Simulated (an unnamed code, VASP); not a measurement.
## PtS2 in VASP and in the unnamed code

File INCAR:

```
SYSTEM = PtS2
ALGO = Normal ; DIPOL = 0.5 0.5 0.500
EDIFF = 1E-7 ; ENCUT = 520
GGA = PE ; IDIPOL = 3
ISIF = 2 ; ISMEAR = 0
IVDW = 12 ; LASPH = .True.
LCHARG = .False. ; LDIPOL = .True.
LREAL = .False. ; LWAVE = .False.
NBANDS = 18 ; NELM = 100
PREC = Accurate ; SIGMA = 0.02
```

KPOINTS

```
k-points
0
Gamma
  9 9 1
  0 0 0
```

File POSCAR:

```
PtS2
1.0
    3.6360000000      0.0000000000      0.0000000000
   -1.8180000000      3.1488683682      0.0000000000
    0.0000000000      0.0000000000     30.8254864268
S Pt
2 1
Direct
    0.6666666667      0.3333333333      0.4576162406
    0.3333333333      0.6666666667      0.5423837594
    0.0000000000      0.0000000000      0.5000000000
```

Input for the unnamed code:

```yaml
crystal:
  lattice:
    - [3.636, 0.0, 0.0]
    - [-1.818, 3.1488683682, 0.0]
    - [0.0, 0.0, 30.8254864268]
  atoms:
    - { symbol: S, position: [0.6666666667, 0.3333333333, 0.4576162406] }
    - { symbol: Pt, position: [0.0, 0.0, 0.5] }
    - { symbol: S, position: [0.3333333333, 0.6666666667, 0.5423837594] }
  periodic: [true, true, false]
basis:
  ecutwfc: 420
kpoints:
  mp_grid: { grid: [9, 9, 1] }
hamiltonian:
  xc: pbe
  dispersion: d3bj
scf:
  occupations: { method: gaussian, width: 0.02 }
output:
  forces: true
  stress: true
  eigenvalues: true
  write_density: true
  write_potential: true
  elf: true
  volumetric_format: npy
```

Alike in both runs: task single point; functional PBE; dispersion D3(BJ); k mesh 9 × 9 × 1; occupations gaussian, width 0.02 eV; no spin polarisation.

|  | VASP | unnamed code |
| --- | --- | --- |
| version | VASP 6.6.1 | unnamed code |
| potentials or method | VASP PAW PBE potentials, release 64 (S, Pt) | scalar-relativistic, plane waves, PAW |
| plane-wave cutoff (eV) | 520 | 420 |
| valence electrons in the cell | 22 | 30 |

```tsv
	VASP	unnamed code	unnamed code less VASP
gap on the k mesh at the Fermi level (eV)	1.66	1.66	+0.001
least direct gap on the mesh (eV)	1.73	1.73	-0.001
rms of the force components (eV/Å)	0.617	0.603	-0.0142
```

VASP's potentials hold 22 valence electrons a cell and the unnamed code's 30, so a difference there can come from the potentials and not from the codes.

Spin-orbit coupling is off throughout.

How long it took:

|  | VASP | unnamed code |
| --- | --- | --- |
| wall time | not given | 7.3 s |
| run on | 1 core | 1 thread |
| processor | Intel Xeon Platinum 8559C (Emerald Rapids) | Arm Neoverse V1 |
| launch command | `mpirun -np 1 vasp_std > vasp.out` | `dft run input.yaml --threads 1 --pin off --max-ram 3072MiB --backend cpu --events-out ev --progress --plain --runs-dir out` |

Each run was timed once on a shared host, so it is rough. A time includes anything else that the run computed. The unnamed code was a development build. These times show the scale of the cost.
